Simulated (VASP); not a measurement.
# Si (a cell with a defect) in VASP: further runs

Runs on Si (a cell with a defect). Level: PBEsol. Tasks: single point.

Program: VASP 6.6.1. These are calculated values, not measurements. Logs are shortened: lines on timing, memory, paths and dates and some standing lists are left out, and cuts for length are marked.

## 1. The cell of the first run

The cell holds a defect, 17 atoms: a = 7.679 Å, b = 7.679 Å, c = 7.679 Å, α = 60.00°, β = 60.00°, γ = 60.00°.

## 2. Single point, PBEsol

INCAR reads:

```
PREC = Accurate
ENCUT = 400
EDIFF = 1E-6
ISMEAR = 0
SIGMA = 0.05
LREAL = F
LASPH = T
NELM = 120
ALGO = Normal
ISIF = 2
LWAVE = F
LCHARG = F
GGA = PS
NBANDS = 48
GGA_COMPAT = F
```

KPOINTS reads:

```
Automatic mesh
0
Gamma
  2 2 2
```

POSCAR reads:

```
Si
1.0
    0.0000000000      5.4300000000      5.4300000000
    5.4300000000      0.0000000000      5.4300000000
    5.4300000000      5.4300000000      0.0000000000
Si
17
Direct
   -0.0008828729     -0.0017970534     -0.0055799263
    0.1257591160      0.1242443831      0.1205605893
   -0.0105624309     -0.0118502762      0.4952832413
    0.1071954880      0.1070991713      0.6277150092
    0.0064708103      0.4965533149     -0.0014886740
    0.1339127993      0.6137468692      0.1260837017
    0.0056383978      0.4765415285      0.5092400552
    0.1305963168      0.6134349908      0.6264384899
    0.4981084715      0.0049405157     -0.0016418048
    0.6146629834      0.1324920810      0.1264416206
    0.4768916206      0.0047291897      0.5094330571
    0.6146635359      0.1291044199      0.6262839779
    0.5054541436      0.5039832413      0.0028646409
    0.6328586556      0.6313124309      0.1213356354
    0.5027342541      0.5012429098      0.4948535912
    0.6195551565      0.6192413444      0.6318879374
    0.8568856354      0.8557546961      0.3710486188
```

Potentials or basis: VASP PAW PBE potentials, release 64 (Si).

The run is started by

```
cat potpaw_PBE.64/Si/POTCAR > POTCAR
mpirun -np 1 vasp_std > vasp.out
```

OUTCAR:

```text
PREC = Accurate
   ENCUT = 400
   EDIFF = 1E-6
   ISMEAR = 0
   LREAL = F
   LASPH = T
   NELM = 120
   ISIF = 2
   GGA = PS

 ion  position               nearest neighbor table
   1  0.999  0.998  0.994-   4 2.31  17 2.37   2 2.38  10 2.41   6 2.41
   2  0.126  0.124  0.121-   5 2.33   9 2.34   3 2.35   1 2.38  17 2.92
   3  0.989  0.988  0.495-   4 2.32   2 2.35   8 2.35  12 2.35  17 2.44
   4  0.107  0.107  0.628-   1 2.31   3 2.32   7 2.32  11 2.33
   5  0.006  0.497  0.999-   8 2.33   6 2.33   2 2.33  14 2.34
   6  0.134  0.614  0.126-  13 2.33   5 2.33   7 2.40   1 2.41  17 2.66
   7  0.006  0.477  0.509-   4 2.32   8 2.38  17 2.39   6 2.40  16 2.42
   8  0.131  0.613  0.626-   5 2.33  15 2.33   3 2.35   7 2.38  17 2.88
   9  0.498  0.005  0.998-  12 2.33  10 2.33   2 2.34  14 2.34
  10  0.615  0.132  0.126-  13 2.33   9 2.33  11 2.40   1 2.41  17 2.66
  11  0.477  0.005  0.509-   4 2.33  12 2.38  17 2.39  10 2.40  16 2.42
  12  0.615  0.129  0.626-   9 2.33  15 2.33   3 2.35  11 2.38  17 2.88
  13  0.505  0.504  0.003-  16 2.33  10 2.33   6 2.33  14 2.34
  14  0.633  0.631  0.121-  13 2.34  15 2.34   5 2.34   9 2.34
  15  0.503  0.501  0.495-  16 2.33   8 2.33  12 2.33  14 2.34
  16  0.620  0.619  0.632-  13 2.33  15 2.33  11 2.42   7 2.42  17 2.58
  17  0.857  0.856  0.371-   1 2.37   7 2.39  11 2.39   3 2.44  16 2.58  10 2.66   6 2.66  12 2.88
                             8 2.88   2 2.92

  LATTYP: Found a face centered cubic cell.
 ALAT       =    10.8600000000

  Lattice vectors:

 A1 = (   0.0000000000,   5.4300000000,   5.4300000000)
 A2 = (   5.4300000000,   0.0000000000,   5.4300000000)
 A3 = (   5.4300000000,   5.4300000000,   0.0000000000)

Analysis of symmetry for initial positions (statically):
=====================================================================
 Subroutine PRICEL returns:
 Original cell was already a primitive cell.

 Routine SETGRP: Setting up the symmetry group for a
 face centered cubic supercell.

 Subroutine GETGRP returns: Found  1 space group operations
 (whereof  1 operations were pure point group operations)
 out of a pool of 48 trial point group operations.

The static configuration has the point symmetry C_1 .

Analysis of symmetry for dynamics (positions and initial velocities):
=====================================================================
 Subroutine PRICEL returns:
 Original cell was already a primitive cell.

 Routine SETGRP: Setting up the symmetry group for a
 face centered cubic supercell.

 Subroutine GETGRP returns: Found  1 space group operations
 (whereof  1 operations were pure point group operations)
 out of a pool of 48 trial point group operations.

The dynamic configuration has the point symmetry C_1 .

 Subroutine INISYM returns: Found  1 space group operations
 (whereof  1 operations are pure point group operations),
 and found     1 'primitive' translations

----------------------------------------------------------------------------------------

                                     Primitive cell

  volume of cell :     320.2060

  direct lattice vectors                    reciprocal lattice vectors
     0.000000000  5.430000000  5.430000000    -0.092081031  0.092081031  0.092081031
     5.430000000  0.000000000  5.430000000     0.092081031 -0.092081031  0.092081031
     5.430000000  5.430000000  0.000000000     0.092081031  0.092081031 -0.092081031

  length of vectors
     7.679179644  7.679179644  7.679179644     0.159489025  0.159489025  0.159489025

  position of ions in fractional coordinates (direct lattice)
     0.999117127  0.998202947  0.994420074
     0.125759116  0.124244383  0.120560589
     0.989437569  0.988149724  0.495283241
     0.107195488  0.107099171  0.627715009
     0.006470810  0.496553315  0.998511326
     0.133912799  0.613746869  0.126083702
[... 9 lines left out ...]
     0.619555156  0.619241344  0.631887937
     0.856885635  0.855754696  0.371048619

  ion indices of the primitive-cell ions
   primitive index   ion index
                 1           1
                 2           2
                 3           3
                 4           4
                 5           5
                 6           6
[... 9 lines left out ...]
                16          16
                17          17

----------------------------------------------------------------------------------------

 KPOINTS: Automatic mesh

Automatic generation of k-mesh.
 Grid dimensions read from file:
 generate k-points for:    2    2    2

 Generating k-lattice:

  Cartesian coordinates                     Fractional coordinates (reciprocal lattice)
    -0.046040516  0.046040516  0.046040516     0.500000000  0.000000000  0.000000000
     0.046040516 -0.046040516  0.046040516     0.000000000  0.500000000  0.000000000
     0.046040516  0.046040516 -0.046040516     0.000000000  0.000000000  0.500000000

  Length of vectors
     0.079744512  0.079744512  0.079744512

  Shift w.r.t. Gamma in fractional coordinates (k-lattice)
     0.000000000  0.000000000  0.000000000

 Subroutine IBZKPT returns following result:
 ===========================================

 Found      8 irreducible k-points:

 Following reciprocal coordinates:
            Coordinates               Weight
  0.000000  0.000000  0.000000      1.000000
  0.500000  0.000000  0.000000      1.000000
  0.000000  0.500000  0.000000      1.000000
  0.000000  0.000000  0.500000      1.000000
  0.500000  0.500000  0.500000      1.000000
  0.500000  0.500000  0.000000      1.000000
  0.000000  0.500000  0.500000      1.000000
  0.500000  0.000000  0.500000      1.000000
   k-points           NKPTS =      8   k-points in BZ     NKDIM =      8   number of bands    NBANDS=     48
   number of dos      NEDOS =    301   number of ions     NIONS =     17
   total plane-waves  NPLWV = 125000
   dimension x,y,z NGX =    50 NGY =   50 NGZ =   50
   dimension x,y,z NGXF=   100 NGYF=  100 NGZF=  100
   ions per type =              17
   NGX,Y,Z   is equivalent  to a cutoff of  10.82, 10.82, 10.82 a.u.
   NGXF,Y,Z  is equivalent  to a cutoff of  21.65, 21.65, 21.65 a.u.
 SYSTEM =  unknown system
   PREC   = accura    normal or accurate (medium, high low for compatibility)
   ISTART =      0    job   : 0-new  1-cont  2-samecut
   ICHARG =      2    charge: 1-file 2-atom 10-const
   ISPIN  =      1    spin polarized calculation?
   LNONCOLLINEAR =      F non collinear calculations
   LSORBIT =      F    spin-orbit coupling
   LASPH  =      T    aspherical Exc in radial PAW
   ENCUT  =  400.0 eV  29.40 Ry    5.42 a.u.  12.52 12.52 12.52*2*pi/ulx,y,z
   NELM   =    120;   NELMIN=  2; NELMDL= -5     # of ELM steps
   EDIFF  = 0.1E-05   stopping-criterion for ELM
   LREAL  =      F    real-space projection
   EDIFFG = 0.1E-04   stopping-criterion for IOM
   NSW    =      0    number of steps for IOM
   IBRION =     -1    ionic relax: 0-MD 1-quasi-New 2-CG
   NFREE  =      0    steps in history (QN), initial steepest desc. (CG)
   ISIF   =      2    stress and relaxation
   ISYM   =      2    0-nonsym 1-usesym 2-fastsym
   POTIM  = 0.5000    time-step for ionic-motion
   TEBEG  =    0.0;   TEEND  =   0.0 temperature during run
   PSTRESS=    0.0 pullay stress
   NELECT =      68.0000    total number of electrons
   NUPDOWN=      -1.0000    fix difference up-down
   EMIN   =  10.00;   EMAX   =-10.00  energy-range for DOS
   EFERMI =   0.00;   METHOD = LEGACY
   ISMEAR =     0;   SIGMA  =   0.05  broadening in eV -4-tet -1-fermi 0-gaus
   EFERMI_NEDOS =   21; number of points for ismear=-14 and -15
   IALGO  =     38    algorithm
   IMIX   =      4    mixing-type and parameters
     AMIX     =   0.40;   BMIX     =  1.00
     AMIX_MAG =   1.60;   BMIX_MAG =  1.00
  volume/ion in A,a.u.               =      18.84       127.11
  Fermi-wavevector in a.u.,A,eV,Ry     =   0.976715  1.845724 12.979587  0.953973
  Thomas-Fermi vector in A             =   2.107356
   LORBIT       =      0    0 simple, 1 ext, 2 COOP (PROOUT), +10 PAW based schemes
   GGA     = PS    functional components
   LHFCALC =     F    Hartree Fock is set to
   AEXX    =    0.0000 exact exchange contribution
   IVDW    =     0    specifies the selected vdW correction
   LEPSILON=     F    determine dielectric tensor
   LRPA    =     F    only Hartree local field effects (RPA)
 non-spin polarized calculation
 Gauss-broadening in eV      SIGMA  =   0.05
  energy-cutoff  :      400.00
  volume of cell :      320.21
 maximum number of plane-waves:      5817
   NGX = 25   NGY = 25   NGZ = 25

 number of electron      68.0000001 magnetization

 Free energy of the ion-electron system (eV)
  ---------------------------------------------------
  ext. energy  EPLUGINS =         0.00000000
  ---------------------------------------------------
  free energy    TOTEN  =       -93.85461605 eV

  energy without entropy =      -93.84372678  energy(sigma->0) =      -93.84917142

 E-fermi :   6.7758     XC(G=0):  -9.8097

 val. band max:        6.6329263492   @ k =   0.0000   0.0000   0.0000
 cond. band min:       6.7897670027   @ k =   0.0000   0.5000   0.5000
 fundamental gap:      0.1568406536
 Fermi energy:         6.7757888667

 k-point     1 :       0.0000    0.0000    0.0000
  band No.  band energies     occupation
      1      -6.3751      2.00000
      2      -3.8639      2.00000
      3      -3.6891      2.00000
      4      -3.6833      2.00000
      5      -3.6126      2.00000
      6      -2.8334      2.00000
[... 38 lines left out ...]
     45       8.1057      0.00000
     46       8.8724      0.00000

 k-point     2 :       0.5000    0.0000    0.0000
  band No.  band energies     occupation
      1      -5.9623      2.00000
      2      -5.0301      2.00000
      3      -3.6502      2.00000
      4      -3.5009      2.00000
      5      -3.4023      2.00000
      6      -3.0099      2.00000
[... 38 lines left out ...]
     45       9.6953      0.00000
     46       9.7790      0.00000

 k-point     3 :       0.0000    0.5000    0.0000
  band No.  band energies     occupation
      1      -5.9625      2.00000
      2      -5.0293      2.00000
      3      -3.6504      2.00000
      4      -3.5027      2.00000
      5      -3.4027      2.00000
      6      -3.0097      2.00000
[... 38 lines left out ...]
     45       9.6947      0.00000
     46       9.7826      0.00000

 k-point     4 :       0.0000    0.0000    0.5000
  band No.  band energies     occupation
      1      -5.9657      2.00000
      2      -5.0212      2.00000
      3      -3.6479      2.00000
      4      -3.5064      2.00000
      5      -3.4172      2.00000
      6      -3.0060      2.00000
[... 38 lines left out ...]
     45       9.7186      0.00000
     46       9.8225      0.00000

 k-point     5 :       0.5000    0.5000    0.5000
  band No.  band energies     occupation
      1      -5.9841      2.00000
      2      -4.9842      2.00000
      3      -3.5904      2.00000
      4      -3.4985      2.00000
      5      -3.4827      2.00000
      6      -3.0159      2.00000
[... 38 lines left out ...]
     45       9.7602      0.00000
     46       9.9162      0.00000

 k-point     6 :       0.5000    0.5000    0.0000
  band No.  band energies     occupation
      1      -5.8349      2.00000
      2      -4.7799      2.00000
      3      -4.0582      2.00000
      4      -3.9400      2.00000
      5      -3.9066      2.00000
      6      -3.6887      2.00000
[... 38 lines left out ...]
     45      10.0558      0.00000
     46      10.1588      0.00000

 k-point     7 :       0.0000    0.5000    0.5000
  band No.  band energies     occupation
      1      -5.8341      2.00000
      2      -4.7808      2.00000
      3      -4.0546      2.00000
      4      -3.9392      2.00000
      5      -3.9185      2.00000
      6      -3.6828      2.00000
[... 38 lines left out ...]
     45      10.0565      0.00000
     46      10.1675      0.00000

 k-point     8 :       0.5000    0.0000    0.5000
  band No.  band energies     occupation
      1      -5.8340      2.00000
      2      -4.7809      2.00000
      3      -4.0548      2.00000
      4      -3.9396      2.00000
      5      -3.9177      2.00000
      6      -3.6828      2.00000
[... 38 lines left out ...]
     45      10.0566      0.00000
     46      10.1665      0.00000
 [bands above 46 left out]

------------------------ aborting loop because EDIFF is reached ----------------------------------------

  FORCE on cell =-STRESS in cart. coord.  units (eV):
  Direction    XX          YY          ZZ          XY          YZ          ZX
  --------------------------------------------------------------------------------------
  -------------------------------------------------------------------------------------
  Total        6.5504959      6.5563145      6.7899287      0.1660097     -0.4958957     -0.4073213
  in kB       32.7759493     32.8050630     33.9739712      0.8306431     -2.4812554     -2.0380659
  external PRESSURE =      33.1849945 kB  Pullay stress =       0.0000000 kB

 VOLUME and BASIS-vectors are now :
 -----------------------------------------------------------------------------
  energy-cutoff  :      400.00
  volume of cell :      320.21
      direct lattice vectors                 reciprocal lattice vectors
     0.000000000  5.430000000  5.430000000    -0.092081031  0.092081031  0.092081031
     5.430000000  0.000000000  5.430000000     0.092081031 -0.092081031  0.092081031
     5.430000000  5.430000000  0.000000000     0.092081031  0.092081031 -0.092081031

 POSITION                                       TOTAL-FORCE (eV/Angst)
 -----------------------------------------------------------------------------------
     10.81994     10.82491     10.84545        -0.035897     -0.033035     -0.009460
      1.32929      1.33752      1.35752        -0.029027     -0.031359     -0.037098
      8.05504      8.06203     10.73830         0.054390      0.051512      0.062659
      3.99004      3.99056      1.16362        -0.002982      0.007064      0.150483
      8.11820      5.45705      2.73142         0.013501     -0.013999     -0.029741
      4.01728      1.41178      4.05979         0.030806     -0.069805      0.013848
[... 9 lines left out ...]
      6.79363      6.79534      6.72666        -0.023159     -0.000007     -0.043803
      6.66154      6.66768      9.29964         0.175935      0.154817      0.091810
 -----------------------------------------------------------------------------------
    total drift:                               -0.000104     -0.000091      0.000020

  FREE ENERGIE OF THE ION-ELECTRON SYSTEM (eV)
  ---------------------------------------------------
  free  energy   TOTEN  =       -93.8546160534 eV

  energy  without entropy=      -93.8437267835  energy(sigma->0) =      -93.84917142
```

Wall time 1.7 min (1 thread of Intel Xeon (Emerald Rapids), shared host); peak memory 0.34 GiB.

Results:

| Quantity | Value |
| --- | --- |
| Free energy | -93.8546 eV |
| Pressure | 3.3 GPa |
| Largest force | 0.252 eV/Å |
| Band gap on the k mesh | zero (bands 34 and 35 overlap by 0.20 eV) |

Forces in eV/Å, atoms in the order of the input:
```
Si  -0.036 -0.033 -0.009
Si  -0.029 -0.031 -0.037
Si   0.054  0.052  0.063
Si  -0.003  0.007  0.150
Si   0.014 -0.014 -0.030
Si   0.031 -0.070  0.014
Si  -0.022 -0.059  0.010
Si  -0.001 -0.012 -0.025
Si  -0.013  0.013 -0.034
Si  -0.072  0.025  0.020
Si  -0.062 -0.018  0.025
Si  -0.007  0.001 -0.021
Si  -0.006 -0.011 -0.069
Si  -0.003 -0.003 -0.057
Si   0.003  0.000 -0.049
Si  -0.023  0.000 -0.044
Si   0.176  0.155  0.092
```

Stress tensor (GPa, compression positive):
```
 3.28  0.08 -0.20
 0.08  3.28 -0.25
-0.20 -0.25  3.40
```

Caveat: the k points lie up to 0.50 Å⁻¹ apart; the PAW data sets were made with another functional, which shifts forces and pressure a little.

## 3. Single point, PBEsol

INCAR reads:

```
SYSTEM = Si
  PREC = Accurate
  ENCUT = 400
  EDIFF = 1E-6
  ISMEAR = 0
  SIGMA = 0.05
  LREAL = .FALSE.
  LASPH = .TRUE.
  NELM = 120
  ALGO = Normal
  ISIF = 2
  LWAVE = .FALSE.
  LCHARG = .FALSE.
  GGA = PS
  NBANDS = 48
  GGA_COMPAT = .FALSE.
```

KPOINTS reads:

```
regular mesh
0
G
  2 2 2
  0 0 0
```

POSCAR reads:

```
Si
1.0
    0.0000000000      5.4300000000      5.4300000000
    5.4300000000      0.0000000000      5.4300000000
    5.4300000000      5.4300000000      0.0000000000
Si
17
Direct
    0.0014663904      0.0003652855     -0.0120253223
    0.1253593923      0.1242687845      0.1194339779
   -0.0077849908     -0.0088796501      0.4961487109
    0.1147722836      0.1137174033      0.6194512891
    0.0007321363      0.4967553407      0.0013334254
    0.1306690608      0.6176108656      0.1228313076
    0.0021386740      0.4823454880      0.5055232044
    0.1259258748      0.6144369245      0.6288835175
    0.4978501842     -0.0003886740      0.0012586556
    0.6187332413      0.1294813076      0.1227960405
    0.4834391344      0.0009647330      0.5054437385
    0.6155171271      0.1247545120      0.6288049724
    0.5025945672      0.5013947514      0.0057656538
    0.6271973297      0.6260739411      0.1298234807
    0.4983595764      0.4971888582      0.5033720994
    0.6192429098      0.6180922652      0.6338456722
    0.8637293738      0.8625914365      0.3680695212
```

Potentials or basis: VASP PAW PBE potentials, release 64 (Si).

The run is started by

```
cat potpaw_PBE.64/Si/POTCAR > POTCAR
mpirun -np 1 vasp_std > vasp.out
```

Run time: 1.7 min. Hardware: 1 thread of Intel Xeon 8481C, shared host; peak memory 0.34 GiB.

Results (log left out):

* Free energy: -93.8917 eV
* Pressure: 3.4 GPa
* Largest force: 0.111 eV/Å
* Band gap on the k mesh: zero (bands 34 and 35 overlap by 0.21 eV)

Forces on the atoms (eV/Å):
```
Si   0.006  0.006 -0.025
Si   0.002  0.002 -0.013
Si   0.056  0.056  0.059
Si   0.038  0.040  0.045
Si  -0.008 -0.019 -0.020
Si   0.001 -0.023 -0.018
Si   0.008 -0.030  0.010
Si   0.005 -0.013  0.001
Si  -0.019 -0.007 -0.020
Si  -0.023  0.000 -0.017
Si  -0.030  0.008  0.010
Si  -0.012  0.006  0.002
Si  -0.026 -0.027 -0.030
Si  -0.026 -0.026 -0.030
Si  -0.020 -0.020 -0.011
Si  -0.020 -0.019 -0.005
Si   0.066  0.065  0.061
```

Levels at points of the mesh, in eV from the Fermi level:
| k point | band 30 | band 31 | band 32 | band 33 | band 34 | band 35 | band 36 | band 37 | band 38 | band 39 |
| --- | --- | --- | --- | --- | --- | --- | --- | --- | --- | --- |
| (0.00, 0.00, 0.00) | -1.64 | -0.78 | -0.74 | -0.74 | -0.31 | -0.18 | -0.18 | 0.05 | 0.05 | 0.44 |
| (0.50, 0.00, 0.00) | -1.50 | -1.39 | -1.37 | -1.31 | -0.29 | 0.44 | 0.63 | 0.84 | 0.88 | 1.31 |
| (0.00, 0.50, 0.00) | -1.50 | -1.39 | -1.37 | -1.31 | -0.29 | 0.44 | 0.63 | 0.84 | 0.88 | 1.31 |
| (0.00, 0.00, 0.50) | -1.50 | -1.39 | -1.37 | -1.31 | -0.30 | 0.43 | 0.63 | 0.84 | 0.88 | 1.31 |
| (0.50, 0.50, 0.50) | -1.50 | -1.50 | -1.33 | -1.33 | -0.33 | 0.46 | 0.47 | 0.96 | 0.96 | 1.25 |
| (0.50, 0.50, 0.00) | -1.96 | -1.94 | -1.80 | -0.94 | 0.02 | 0.68 | 1.04 | 1.11 | 1.18 | 1.91 |
| (0.00, 0.50, 0.50) | -1.96 | -1.94 | -1.80 | -0.94 | 0.02 | 0.68 | 1.05 | 1.11 | 1.18 | 1.91 |
| (0.50, 0.00, 0.50) | -1.96 | -1.94 | -1.80 | -0.94 | 0.02 | 0.68 | 1.05 | 1.11 | 1.18 | 1.91 |

Caveat: the k points lie up to 0.50 Å⁻¹ apart; the PAW data sets were made with another functional, which shifts forces and pressure a little.

The gap in the log of VASP goes by the Fermi energy; the results here count the filled bands.